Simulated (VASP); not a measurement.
# CaCrC4N4 (P-43m) in VASP: further runs

CaCrC4N4 is run at these levels: PBE; tasks: single point.

All numbers are computed with VASP 6.6.1; they aren't measurements. Logs are shortened: lines on timing, memory, paths and dates and some standing lists are left out, and cuts for length are marked.

### Step 1. The cell of the first run

The structure is cubic, space group P-43m (No. 215). The conventional cell has a = 6.127 Å, b = 6.127 Å, c = 6.127 Å, α = 90.00°, β = 90.00°, γ = 90.00°. Ca (site symmetry -43m) has 4 C at 2.11 Å within 2.8 Å. Cr (site symmetry -43m) has 4 N at 2.03 Å within 2.7 Å. Within 1.6 Å of C (site symmetry 3m) lie 1 N at 1.17 Å. Within 1.6 Å of N (site symmetry 3m) lie 1 C at 1.17 Å.

### Step 2. Single point, PBE, collinear spin, ferromagnetic start

INCAR reads:

```
SYSTEM = CaCrC4N4
ALGO = Normal ; EDIFF = 1E-6
ENCUT = 520 ; GGA = PE
ISIF = 2 ; ISMEAR = 0
ISPIN = 2 ; LASPH = .True.
LCHARG = .False. ; LMAXMIX = 4
LORBIT = 11 ; LREAL = .False.
LWAVE = .False. ; MAGMOM = 0 3 0 0 0 0 0 0 0 0
NBANDS = 44 ; NELM = 150
PREC = Accurate ; SIGMA = 0.1
```

KPOINTS reads:

```
k-points
0
Gamma
  4 4 4
  0 0 0
```

POSCAR reads:

```
CaCrC4N4
1.0
    6.1268410600      0.0000000000      0.0000000000
    0.0000000000      6.1268410600      0.0000000000
    0.0000000000      0.0000000000      6.1268410600
Ca Cr C N
1 1 4 4
Direct
    0.0000000000      0.0000000000      0.0000000000
    0.5000000000      0.5000000000      0.5000000000
    0.1984545800      0.1984545800      0.1984545800
    0.1984545800      0.8015454200      0.8015454200
    0.8015454200      0.1984545800      0.8015454200
    0.8015454200      0.8015454200      0.1984545800
    0.3087071200      0.3087071200      0.3087071200
    0.3087071200      0.6912928800      0.6912928800
    0.6912928800      0.3087071200      0.6912928800
    0.6912928800      0.6912928800      0.3087071200
```

Potentials or basis: VASP PAW PBE potentials, release 64 (Ca_sv, Cr_pv, C, N).

Command:

```bash
> cat potpaw_PBE.64/Ca_sv/POTCAR potpaw_PBE.64/Cr_pv/POTCAR potpaw_PBE.64/C/POTCAR potpaw_PBE.64/N/POTCAR > POTCAR
> mpirun -np 1 vasp_std > vasp.out
```

OUTCAR:

```text
SYSTEM = CaCrC4N4
   EDIFF = 1E-6
   ENCUT = 520
   GGA = PE
   ISIF = 2
   ISMEAR = 0
   ISPIN = 2
   LASPH = .True.
   LORBIT = 11
   LREAL = .False.
   NELM = 150
   PREC = Accurate

 ion  position               nearest neighbor table
   1  0.000  0.000  0.000-   3 2.11   4 2.11   5 2.11   6 2.11
   2  0.500  0.500  0.500-   7 2.03   8 2.03   9 2.03  10 2.03
   3  0.198  0.198  0.198-   7 1.17   1 2.11
   4  0.198  0.802  0.802-   8 1.17   1 2.11
   5  0.802  0.198  0.802-   9 1.17   1 2.11
   6  0.802  0.802  0.198-  10 1.17   1 2.11
   7  0.309  0.309  0.309-   3 1.17   2 2.03
   8  0.309  0.691  0.691-   4 1.17   2 2.03
   9  0.691  0.309  0.691-   5 1.17   2 2.03
  10  0.691  0.691  0.309-   6 1.17   2 2.03

  LATTYP: Found a simple cubic cell.
 ALAT       =     6.1268410600

  Lattice vectors:

 A1 = (   6.1268410600,   0.0000000000,   0.0000000000)
 A2 = (   0.0000000000,   6.1268410600,   0.0000000000)
 A3 = (   0.0000000000,   0.0000000000,   6.1268410600)

Analysis of symmetry for initial positions (statically):
=====================================================================
 Subroutine PRICEL returns:
 Original cell was already a primitive cell.

 Routine SETGRP: Setting up the symmetry group for a
 simple cubic supercell.

 Subroutine GETGRP returns: Found 24 space group operations
 (whereof 24 operations were pure point group operations)
 out of a pool of 48 trial point group operations.

The static configuration has the point symmetry T_d .

Analysis of symmetry for dynamics (positions and initial velocities):
=====================================================================
 Subroutine PRICEL returns:
 Original cell was already a primitive cell.

 Routine SETGRP: Setting up the symmetry group for a
 simple cubic supercell.

 Subroutine GETGRP returns: Found 24 space group operations
 (whereof 24 operations were pure point group operations)
 out of a pool of 48 trial point group operations.

The dynamic configuration has the point symmetry T_d .

Analysis of structural, dynamic, and magnetic symmetry:
=====================================================================
 Subroutine PRICEL returns:
 Original cell was already a primitive cell.

 Routine SETGRP: Setting up the symmetry group for a
 simple cubic supercell.

 Subroutine GETGRP returns: Found 24 space group operations
 (whereof 24 operations were pure point group operations)
[... 151 lines left out ...]

  energy without entropy =      -76.09127732  energy(sigma->0) =      -76.09127753

 E-fermi :  -0.2792     XC(G=0):  -6.7234

 val. band max:       -0.5991768370   @ k =   0.5000   0.0000   0.0000
 cond. band min:       0.0514702923   @ k =   0.5000   0.5000   0.0000
 fundamental gap:      0.6506471293
 Fermi energy:        -0.2792288001

 spin component 1

 k-point     1 :       0.0000    0.0000    0.0000
  band No.  band energies     occupation
      1     -43.7919      1.00000
      2     -43.7918      1.00000
      3     -43.7918      1.00000
      4     -38.8359      1.00000
      5     -20.2383      1.00000
      6     -20.2383      1.00000
[... 429 lines left out ...]
     40       4.0938      0.00000
     41       5.9289      0.00000
 Fermi energy:        -0.2792288001

 spin component 2

 k-point     1 :       0.0000    0.0000    0.0000
  band No.  band energies     occupation
      1     -43.7918      1.00000
      2     -43.7917      1.00000
      3     -43.7917      1.00000
      4     -38.8359      1.00000
      5     -20.2383      1.00000
      6     -20.2383      1.00000
[... 429 lines left out ...]
     40       4.0937      0.00000
     41       5.9292      0.00000
 [bands above 41 left out]

------------------------ aborting loop because EDIFF is reached ----------------------------------------

  FORCE on cell =-STRESS in cart. coord.  units (eV):
  Direction    XX          YY          ZZ          XY          YZ          ZX
  --------------------------------------------------------------------------------------
  -------------------------------------------------------------------------------------
  Total        9.0823455      9.0823455      9.0823455      0.0000000     -0.0000000      0.0000000
  in kB       63.2701349     63.2701349     63.2701349      0.0000000     -0.0000000      0.0000000
  external PRESSURE =      63.2701349 kB  Pullay stress =       0.0000000 kB

 VOLUME and BASIS-vectors are now :
 -----------------------------------------------------------------------------
  energy-cutoff  :      520.00
  volume of cell :      229.99
      direct lattice vectors                 reciprocal lattice vectors
     6.126841060  0.000000000  0.000000000     0.163216246  0.000000000  0.000000000
     0.000000000  6.126841060  0.000000000     0.000000000  0.163216246  0.000000000
     0.000000000  0.000000000  6.126841060     0.000000000  0.000000000  0.163216246

 POSITION                                       TOTAL-FORCE (eV/Angst)
 -----------------------------------------------------------------------------------
      0.00000      0.00000      0.00000        -0.000000      0.000000     -0.000000
      3.06342      3.06342      3.06342        -0.000000      0.000000     -0.000000
      1.21590      1.21590      1.21590         1.825575      1.825575      1.825575
      1.21590      4.91094      4.91094         1.825575     -1.825575     -1.825575
      4.91094      1.21590      4.91094        -1.825575      1.825575     -1.825575
      4.91094      4.91094      1.21590        -1.825575     -1.825575      1.825575
      1.89140      1.89140      1.89140         1.558359      1.558359      1.558359
      1.89140      4.23544      4.23544         1.558359     -1.558359     -1.558359
      4.23544      1.89140      4.23544        -1.558359      1.558359     -1.558359
      4.23544      4.23544      1.89140        -1.558359     -1.558359      1.558359
 -----------------------------------------------------------------------------------
    total drift:                                0.000000      0.000000      0.000000

  FREE ENERGIE OF THE ION-ELECTRON SYSTEM (eV)
  ---------------------------------------------------
  free  energy   TOTEN  =       -76.0912777358 eV

  energy  without entropy=      -76.0912773231  energy(sigma->0) =      -76.09127753

 total charge

# of ion       s       p       d       tot
------------------------------------------
    1        2.102   5.937   0.511   8.550
    2        0.255   6.213   4.095  10.563
    3        1.002   1.624   0.000   2.626
    4        1.002   1.624   0.000   2.626
    5        1.002   1.624   0.000   2.626
    6        1.002   1.624   0.000   2.626
    7        1.304   2.588   0.000   3.892
    8        1.304   2.588   0.000   3.892
    9        1.304   2.588   0.000   3.892
   10        1.304   2.588   0.000   3.892
--------------------------------------------------
tot         11.582  28.997   4.606  45.186

 magnetization (x)

# of ion       s       p       d       tot
------------------------------------------
    1       -0.000   0.000   0.000  -0.000
    2       -0.000  -0.000   0.000   0.000
    3        0.000  -0.000   0.000  -0.000
    4        0.000  -0.000   0.000  -0.000
    5        0.000  -0.000   0.000  -0.000
    6        0.000  -0.000   0.000  -0.000
    7        0.000   0.000   0.000   0.000
    8        0.000   0.000   0.000   0.000
    9        0.000   0.000   0.000   0.000
   10        0.000   0.000   0.000   0.000
--------------------------------------------------
tot         -0.000   0.000   0.000   0.000
```

OSZICAR:

```text
N       E                     dE             d eps       ncg     rms          rms(c)
DAV:   1     0.464008686266E+03    0.46401E+03   -0.27696E+04  1920   0.116E+03
DAV:   2    -0.460982410589E+02   -0.51011E+03   -0.49435E+03  2284   0.305E+02
[... 12 lines left out ...]
DAV:  15    -0.760915239254E+02   -0.10139E-04   -0.82391E-04  2000   0.161E-01    0.126E+00
DAV:  16    -0.760914430115E+02    0.80914E-04   -0.23563E-04  2492   0.674E-02    0.941E-01
DAV:  17    -0.760913088466E+02    0.13416E-03   -0.10596E-04  2064   0.593E-02    0.392E-01
DAV:  18    -0.760912712183E+02    0.37628E-04   -0.14210E-04  2256   0.576E-02    0.135E-01
DAV:  19    -0.760912777166E+02   -0.64983E-05   -0.25352E-05  2164   0.262E-02    0.801E-02
DAV:  20    -0.760912777358E+02   -0.19131E-07   -0.58700E-06  1980   0.128E-02
   1 F= -.76091278E+02 E0= -.76091278E+02  d E =-.412674E-06  mag=    -0.0001
```

stdout:

```text
POSCAR found type information on POSCAR CaCrC N
 POSCAR found :  4 types and      10 ions
 scaLAPACK will be used
 LDA part: xc-table for (Slater+PW92), standard interpolation
 POSCAR, INCAR and KPOINTS ok, starting setup
 FFT: planning ... GRIDC
 FFT: planning ... GRID_SOFT
 FFT: planning ... GRID
 WAVECAR not read
 entering main loop
```

Run time: 2.2 min. Hardware: 1 thread of Intel Xeon 6975P-C (Granite Rapids), shared host; peak memory 0.5 GiB.

Results:

- Free energy: -76.0913 eV
- Pressure: 6.3 GPa
- Largest force: 3.162 eV/Å
- Band gap on the k mesh: 0.65 eV (least direct gap 0.66 eV)
- Net moment: 0.00 μB per cell
- Valence electrons inside the program's atomic spheres: Ca 8.55; Cr 10.56; C 2.63; N 3.89

Forces on the atoms (eV/Å):
```
Ca   0.000  0.000  0.000
Cr   0.000  0.000  0.000
C    1.826  1.826  1.826
C    1.826 -1.826 -1.826
C   -1.826  1.826 -1.826
C   -1.826 -1.826  1.826
N    1.558  1.558  1.558
N    1.558 -1.558 -1.558
N   -1.558  1.558 -1.558
N   -1.558 -1.558  1.558
```

Levels at points of the mesh, in eV from the valence-band top:
Spin up:
| k point | band 25 | band 26 | band 27 | band 28 | band 29 | band 30 | band 31 | band 32 | band 33 | band 34 |
| --- | --- | --- | --- | --- | --- | --- | --- | --- | --- | --- |
| (0.00, 0.00, 0.00) | -3.33 | -3.33 | -3.33 | -0.19 | -0.19 | 0.66 | 0.66 | 0.66 | 2.99 | 2.99 |
| (0.50, 0.00, 0.00) | -3.48 | -3.32 | -3.32 | -0.14 | 0.00 | 0.67 | 0.75 | 0.75 | 2.69 | 2.90 |
| (0.50, 0.50, 0.00) | -3.40 | -3.40 | -3.40 | -0.10 | -0.01 | 0.65 | 0.84 | 0.84 | 2.83 | 2.87 |
| (0.50, 0.50, 0.50) | -3.40 | -3.40 | -3.40 | -0.15 | -0.15 | 0.80 | 0.80 | 0.80 | 3.08 | 3.08 |
Spin down:
```tsv
k point	band 27	band 28	band 29	band 30	band 31	band 32
(0.00, 0.00, 0.00)	-3.33	-0.19	-0.19	0.66	0.66	0.66
(0.50, 0.00, 0.00)	-3.32	-0.14	0.00	0.67	0.75	0.75
(0.50, 0.50, 0.00)	-3.40	-0.10	-0.01	0.65	0.84	0.84
(0.50, 0.50, 0.50)	-3.40	-0.15	-0.15	0.80	0.80	0.80
```

Caveat: the cell stands under pressure; the moments typed at the start vanished in this run; forces of over 1 eV/Å act on the atoms, so gaps and moduli don't describe the material at rest. A k mesh can miss the band edges.

### Step 3. Single point, PBE, collinear spin, ferromagnetic start

This run uses another cell than the first one, of 28.09 Å³/atom.

INCAR reads:

```
ALGO = Normal
EDIFF = 1E-6
ENCUT = 520
GGA = PE
ISIF = 2
ISMEAR = 0
ISPIN = 2
LASPH = True
LCHARG = False
LMAXMIX = 4
LORBIT = 11
LREAL = False
LWAVE = False
MAGMOM = 0 3 0 0 0 0 0 0 0 0
NBANDS = 44
NELM = 150
PREC = Accurate
SIGMA = 0.1
```

KPOINTS reads:

```
k-points
0
Gamma
  4 4 4
```

POSCAR reads:

```
CaCrC4N4
1.0
    6.5491609410      0.0000000000      0.0000000000
    0.0000000000      6.5491609410      0.0000000000
    0.0000000000      0.0000000000      6.5491609410
Ca Cr C N
1 1 4 4
Direct
    0.0000000000      0.0000000000      0.0000000000
    0.5000000000      0.5000000000      0.5000000000
    0.2204529737      0.2204529737      0.2204529737
    0.2204529737      0.7795470263      0.7795470263
    0.7795470263      0.2204529737      0.7795470263
    0.7795470263      0.7795470263      0.2204529737
    0.3238742926      0.3238742926      0.3238742926
    0.3238742926      0.6761257074      0.6761257074
    0.6761257074      0.3238742926      0.6761257074
    0.6761257074      0.6761257074      0.3238742926
```

Potentials or basis: VASP PAW PBE potentials, release 64 (Ca_sv, Cr_pv, C, N).

Command:

```bash
> cat potpaw_PBE.64/Ca_sv/POTCAR potpaw_PBE.64/Cr_pv/POTCAR potpaw_PBE.64/C/POTCAR potpaw_PBE.64/N/POTCAR > POTCAR
> mpirun -np 1 vasp_std > vasp.out
```

It took 3 min on 1 thread of Intel Xeon 6975P-C (Granite Rapids), shared host; peak memory 0.56 GiB.

It converged, with:

```
Free energy                                           : -78.9742 eV
Pressure                                              : -1.7 GPa
Largest force                                         : 1.963 eV/Å
Band gap on the k mesh                                : 0.74 eV
Net moment                                            : 0.00 μB per cell
Valence electrons inside the program's atomic spheres : Ca 8.10; Cr 10.64; C 2.56; N 3.90
```

Forces on the atoms (eV/Å):
```
Ca   0.000  0.000  0.000
Cr   0.000  0.000  0.000
C   -0.339 -0.339 -0.339
C   -0.339  0.339  0.339
C    0.339 -0.339  0.339
C    0.339  0.339 -0.339
N    1.133  1.133  1.133
N    1.133 -1.133 -1.133
N   -1.133  1.133 -1.133
N   -1.133 -1.133  1.133
```

Levels at points of the mesh, in eV from the valence-band top:
Spin up:
| k point | band 27 | band 28 | band 29 | band 30 | band 31 | band 32 |
| --- | --- | --- | --- | --- | --- | --- |
| (0.00, 0.00, 0.00) | -3.75 | -0.12 | -0.12 | 0.75 | 0.75 | 0.75 |
| (0.50, 0.00, 0.00) | -3.75 | -0.09 | 0.00 | 0.78 | 0.83 | 0.83 |
| (0.50, 0.50, 0.00) | -3.80 | -0.06 | 0.00 | 0.74 | 0.88 | 0.88 |
| (0.50, 0.50, 0.50) | -3.80 | -0.07 | -0.07 | 0.83 | 0.83 | 0.83 |
Spin down:
| k point | band 27 | band 28 | band 29 | band 30 | band 31 | band 32 |
| --- | --- | --- | --- | --- | --- | --- |
| (0.00, 0.00, 0.00) | -3.75 | -0.12 | -0.12 | 0.75 | 0.75 | 0.75 |
| (0.50, 0.00, 0.00) | -3.75 | -0.09 | 0.00 | 0.78 | 0.83 | 0.83 |
| (0.50, 0.50, 0.00) | -3.80 | -0.06 | 0.00 | 0.74 | 0.88 | 0.88 |
| (0.50, 0.50, 0.50) | -3.80 | -0.07 | -0.07 | 0.83 | 0.83 | 0.83 |

Caveat: the moments typed at the start vanished in this run; forces of over 1 eV/Å act on the atoms, so gaps and moduli don't describe the material at rest. A k mesh can miss the band edges.
